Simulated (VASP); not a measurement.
Al4GaRu2:

```
Al Ga Ru
1.0
    -0.25841   -0.03278    4.31809
     3.28308   -3.64166   -0.00544
     3.41539    3.76013   -0.05498
Al Ga Ru
4 1 2
Direct
  0.24808 0.34112 0.98610
  0.74180 0.63539 0.03531
  0.76894 0.04052 0.64631
  0.21862 0.97722 0.35171
  0.01924 0.47909 0.47694
  0.25301 0.89234 0.83926
  0.75032 0.13431 0.16437
```

* Program: VASP 6.6.1
* Task: relaxation of cell and atoms
* Functional: PBE
* Potentials or basis: VASP PAW PBE potentials, release 64 (Al, Ga_d, Ru_pv)
* Cutoff: 600 eV
* k mesh: 6 × 4 × 4
* Occupations: gaussian, width 0.2 eV
* Spin: no spin polarisation

At the start: pressure 10.2 GPa; volume 15.28 Å³/atom.

**Question.** Where does the relaxation end?

**Answer.** Over 21 steps the energy falls by 201.1 meV/atom and the volume is 15.85 Å³/atom (+3.8 %); space group P1 (No. 1, to 0.1 Å) before, C2/m (No. 12, to 0.1 Å).

Step by step:
```csv
step,energy change (eV),largest force (eV/Å),pressure (GPa),volume (Å³)
1,0.0000,4.8784,10.18,106.95
2,-0.7461,0.8480,-11.21,122.62
3,-0.9743,1.3216,-5.99,116.68
4,-1.3093,0.6409,0.97,110.25
5,-1.3096,0.6595,1.23,110.05
6,-1.3803,0.3368,0.32,110.70
7,-1.3897,0.2708,-0.03,111.02
8,-1.3972,0.1550,0.00,111.00
9,-1.3986,0.1545,0.04,110.99
10,-1.4015,0.1225,-0.06,111.06
11,-1.4025,0.1192,-0.14,111.12
12,-1.4046,0.0812,0.23,110.87
13,-1.4052,0.0641,0.41,110.71
14,-1.4064,0.0511,0.00,111.00
15,-1.4066,0.0488,-0.11,111.11
16,-1.4065,0.0514,-0.39,111.32
17,-1.4066,0.0509,-0.18,111.16
18,-1.4071,0.0332,-0.12,111.10
19,-1.4073,0.0347,-0.05,111.05
20,-1.4073,0.0369,-0.04,111.04
21,-1.4074,0.0125,0.04,110.98
```

Final structure:
```xyz
7
Lattice="-0.2232 -0.0003 4.3836 3.3671 -3.7593 -0.0014 3.3685 3.7582 -0.0030" Properties=species:S:1:pos:R:3 pbc="T T T"
Al    4.3874    2.3681    1.1201
Al    2.1254   -2.3693    3.2598
Al    2.1271    2.3673    3.2572
Al    4.3861   -2.3691    1.1197
Ga    3.3668   -0.0008    0.0002
Ru    5.5883    0.0003    1.0613
Ru    0.9242   -0.0008    3.3170
```

Cost: the PBE cell relaxation behind this (7 atoms in its input) took 24 min of wall time on one MPI rank of Intel Xeon 6975P-C (Granite Rapids). Launch command: `mpirun -np 1 vasp_std > vasp.out`. The host was shared, so the time is rough.
